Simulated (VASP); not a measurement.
Input of a VASP 6.6.1 run:

INCAR

```
PREC = Accurate ; ENCUT = 500
EDIFF = 1E-6 ; ISMEAR = 0
SIGMA = 0.1 ; LREAL = False
LASPH = True ; NELM = 120
ALGO = Normal ; ISIF = 2
LWAVE = False ; LCHARG = False
GGA = PE ; NBANDS = 29
GGA_COMPAT = False
```

KPOINTS

```
Automatic mesh
0
Gamma
  8 8 8
```

File POSCAR:

```
GePtS3
1.0
    4.7211154372      0.0000000000      0.0000000000
    0.0000000000      4.7211154372      0.0000000000
    0.0000000000      0.0000000000      4.7211154372
Ge Pt S
1 1 3
Direct
    0.0000000000      0.0000000000      0.0000000000
    0.5000000000      0.5000000000      0.5000000000
    0.0000000000      0.5000000000      0.5000000000
    0.5000000000      0.0000000000      0.5000000000
    0.5000000000      0.5000000000      0.0000000000
```

Potentials or basis: VASP PAW PBE potentials, release 64 (Ge_d, Pt, S).

Launch:

```sh
$ cat potpaw_PBE.64/Ge_d/POTCAR potpaw_PBE.64/Pt/POTCAR potpaw_PBE.64/S/POTCAR > POTCAR
$ mpirun -np 1 vasp_std > vasp.out
```

What does it give for the band gap on the k mesh?

Zero (bands 21 and 22 overlap by 1.34 eV).

What does it give for the pressure?

-0.2 GPa.

Caveat: spin-orbit coupling is left out, which moves the levels of the heavy elements.

Time and hardware: the PBE single point behind this (5 atoms in its input) took 1.7 min (wall time) on one MPI rank of Intel Xeon 8481C. The host was shared with other jobs.
